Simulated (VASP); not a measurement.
Runs of VASP 6.6.1 on BN. The structure is that of space group F-43m (No. 216), or close to it. The cells are those of the table. 

```csv
cell,gap on the mesh (eV),pressure (GPa),largest force (eV/Å)
"a = 2.552, b = 2.552, c = 2.581 Å, angles 59.6, 59.6, 59.3°, 2 atoms",4.92,(a),0.02
"a = 2.553, b = 2.553, c = 2.514 Å, angles 60.5, 60.5, 61.0°, 2 atoms",4.88,0.0,0.02
"a = 2.553, b = 2.553, c = 2.619 Å, angles 59.1, 59.1, 58.3°, 2 atoms",4.71,0.9,0.04
"a = 2.552, b = 2.552, c = 2.562 Å, angles 59.9, 59.9, 59.8°, 2 atoms",4.98,-0.4,0.01
"a = 2.553, b = 2.553, c = 2.476 Å, angles 61.0, 61.0, 62.0°, 2 atoms",4.64,(b),0.05
```

Alike in all rows: task single point; level r2SCAN; potentials or basis VASP PAW PBE potentials, release 64 (B_h, N_h); no spin polarisation; k mesh 12 × 12 × 12; cutoff (eV) 1460; smearing gaussian 0.05 eV.

**Question.** Fill in the values left out.

**Answer.** (a) -0.2; (b) 1.3.

Caveats: the PAW data sets were made with another functional, which shifts forces and pressure a little.

A k mesh can miss the band edges.

Run times: 5 timed runs behind this (r2SCAN single point; inputs of 2 atoms) took 4.1 to 9.5 min of wall time each (median 5.4 min), on one MPI rank of various AMD EPYC and Intel Xeon processors. Launch command: `mpirun -np 1 vasp_std > vasp.out`. The hosts were shared, so the times are rough.
